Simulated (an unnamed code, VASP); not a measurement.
**Two plane-wave programs on SnTe**

```
Te Sn
1.0
     0.00000    3.15085    3.15085
     3.15085    0.00000    3.15085
     3.15085    3.15085    0.00000
Te Sn
1 1
Direct
  0.50000 0.50000 0.50000
  0.00000 0.00000 0.00000
```

Alike in both runs: task single point; functional PBE-based screened hybrid with a share of 0.1 of exact exchange and HFSCREEN = 0.2; k mesh 4 × 4 × 4; occupations fermi-dirac, width 0.05 eV; no spin polarisation.

|  | VASP | unnamed code |
| --- | --- | --- |
| version | VASP 6.6.1 | unnamed code |
| potentials or method | VASP PAW PBE potentials, release 64 (Te, Sn_d) | unnamed-code PAW |
| plane-wave cutoff (eV) | 520 | 420 |
| valence electrons in the cell | 20 | 30 |

The unnamed code gave:

* pressure (GPa): 1.4

Problem. Which values does VASP return?

Solution. Pressure (GPa): 1.3.

VASP's potentials were made for PBE, not for PBE-based screened hybrid. VASP's potentials hold 20 valence electrons a cell and the unnamed code's 30, so a difference there can come from the potentials and not from the codes.

The k mesh is coarse, so the values compare programs but aren't converged. Neither program's run includes spin-orbit coupling.

Cost of the runs:

|  | VASP | unnamed code |
| --- | --- | --- |
| wall time | not given | 9 s |
| run on | 1 core | 2 threads |
| processor | Intel Xeon Platinum 8259CL (Skylake/Cascade Lake) | AMD EPYC 7R13 (Zen 3) |
| GPUs | none | 1 NVIDIA H100 GPU |
| launch command | `mpirun -np 1 vasp_std > vasp.out` | not recorded |

Each run was timed once on a shared host, so it is rough. A run may also have computed things that aren't shown. The unnamed code was a development build.
